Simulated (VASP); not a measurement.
**Er4Cl: single point with PBE**

Er4Cl:

```xyz
5
Lattice="7.6490 0.0000 0.0000 0.0000 7.6490 0.0000 0.0000 0.0000 3.2132" Properties=species:S:1:pos:R:3 pbc="T T T"
Er    6.0821    3.8245    0.0000
Er    1.5669    3.8245    0.0000
Er    3.8245    1.5669    0.0000
Er    3.8245    6.0821    0.0000
Cl    0.0000    0.0000    0.0000
```

The cell was generated, and may not be a known phase.

```yaml
Program: VASP 6.6.1
Task: single point
Functional: PBE
Potentials_or_basis: VASP PAW PBE potentials, release 64 (Er_3, Cl), 4f in core
Cutoff: 500 eV
k_mesh: 4 × 4 × 4
Occupations: gaussian, width 0.1 eV
Spin: no spin polarisation
Dipole_correction: no
Further_INCAR_settings: ALGO = Normal; EDIFF = 1e-06; NBANDS = 30
```

```
Pressure               : -0.1 GPa
Largest force          : 0.026 eV/Å
Band gap on the k mesh : zero (an odd number of electrons rules out a gap without spin polarisation)
```

Forces on the atoms (eV/Å):
```
Er   0.026  0.000  0.000
Er  -0.026  0.000  0.000
Er   0.000 -0.026  0.000
Er   0.000  0.026  0.000
Cl   0.000  0.000  0.000
```

Levels at points of the mesh, in eV from the Fermi level:
```tsv
k point	band 20	band 21	band 22	band 23	band 24	band 25
(0.00, 0.00, 0.00)	-0.96	-0.18	-0.08	0.38	0.38	0.47
(0.50, 0.00, 0.00)	-0.53	-0.08	-0.01	0.03	0.36	0.46
(0.50, 0.50, 0.00)	-0.28	-0.26	-0.08	0.28	0.28	0.29
(0.00, 0.00, 0.50)	-0.48	-0.48	-0.30	0.57	0.77	0.77
(0.50, 0.00, 0.50)	-0.78	-0.21	-0.09	-0.02	0.38	0.99
(0.50, 0.50, 0.50)	-0.81	0.01	0.15	0.15	0.21	0.21
```

Wall time 2.7 min on 1 thread of Intel(R) Xeon(R) Platinum 8259CL CPU @ 2.50GHz (Skylake/Cascade Lake) (shared host), peak memory 0.29 GiB.

Caveat: the k points lie up to 0.49 Å⁻¹ apart, too coarse for converged energies and pressures of a metal; spin-orbit coupling is left out, which moves the levels of the heavy elements; the 4f electrons are frozen in the core, so they carry no moment and show no levels; the run has no spin polarisation. Spin polarisation is off, so any magnetic state and its effect on volume and gap are missing.
